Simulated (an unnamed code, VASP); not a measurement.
## SiS2: VASP beside the unnamed code

```
CELL_PARAMETERS angstrom
0.00000 2.94697 2.94697
2.94697 0.00000 2.94697
2.94697 2.94697 0.00000
ATOMIC_POSITIONS crystal
Si 0.00000 0.00000 0.00000
S 0.25000 0.25000 0.25000
S 0.75000 0.75000 0.75000
```

Alike in both runs: task single point; functional PBE; k mesh 2 × 2 × 2; occupations fermi-dirac, width 0.02 eV; no spin polarisation.

|  | VASP | unnamed code |
| --- | --- | --- |
| version | VASP 6.6.1 | unnamed code |
| potentials or method | VASP PAW PBE potentials, release 64 (Si, S) | plane waves |
| plane-wave cutoff (eV) | 500 | 420 |
| valence electrons in the cell | 16 | 16 |

|  | VASP | unnamed code | unnamed code less VASP |
| --- | --- | --- | --- |
| pressure (GPa) | -4.8 | -4.7 | +0.09 |

With one functional, cell and mesh, what is left measures potentials, basis and numerics.

The k mesh is coarse, so the values compare programs but aren't converged.

Time and hardware:

- unnamed code: 0.39 s of wall time on 4 threads of an Arm Neoverse N1, started by `dft run input.yaml --threads 4 --pin off --max-ram 3686MiB --backend cpu --events-out ev --progress --plain --runs-dir out`.

Each run was timed once on a shared host, so it is rough. A time includes anything else that the run computed. The unnamed code was a development build.
